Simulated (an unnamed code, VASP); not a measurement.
## TaF4: VASP beside the unnamed code

```
Ta F
1.0
    -2.60613    2.60613    2.60613
     2.60613   -2.60613    2.60613
     2.60613    2.60613   -2.60613
Ta F
1 4
Cartesian
  0.0000 0.0000 0.0000
  1.3031 1.3031 1.3031
  1.3031 1.3031 -1.3031
  1.3031 -1.3031 1.3031
  -1.3031 1.3031 1.3031
```

Alike in both runs: task relaxation of cell and atoms; functional PBE; k mesh 3 × 3 × 3; occupations gaussian, width 0.15 eV; no spin polarisation.

```csv
,VASP,unnamed code
version,VASP 6.6.1,unnamed code
potentials or method,"VASP PAW PBE potentials, release 64 (Ta_pv, F), cutoff 600 eV","scalar-relativistic, plane waves, PAW"
valence electrons in the cell,39,41
```

The unnamed code gave:

```
gap on the k mesh at the Fermi level, each at its own relaxed structure (eV) : none
relaxed volume (Å³/atom)                                                     : 11.39
relaxed cell length with the largest relative difference (Å)                 : 4.198
```

Which values does VASP return?

gap on the k mesh at the Fermi level, each at its own relaxed structure (eV): none; relaxed volume (Å³/atom): 11.40; relaxed cell length with the largest relative difference (Å): 4.199.

A gap of «none» marks a metal or a gap that the smearing closes. VASP's potentials hold 39 valence electrons a cell and the unnamed code's 41, so a difference there can come from the potentials and not from the codes.

The k mesh is coarse, so the values compare programs but aren't converged. Neither program's run includes spin-orbit coupling. Noted on VASP's run: the volume moved by over 15 %.

Run times:

|  | VASP | unnamed code |
| --- | --- | --- |
| wall time | not given | 4.4 s |
| run on | 1 core | 1 thread |
| processor | AMD EPYC 9R45 (Zen 5) | Arm Neoverse V2 |
| launch command | `mpirun -np 1 vasp_std > vasp.out` | `dft run input.yaml --threads 1 --pin off --max-ram 2560MiB --backend cpu --events-out ev --progress --plain --runs-dir out` |

Each run was timed once on a host shared with other jobs, which can slow it. The unnamed code's time covers its whole relaxation, of 7 steps. The unnamed code was a development build. These times show the scale of the cost.
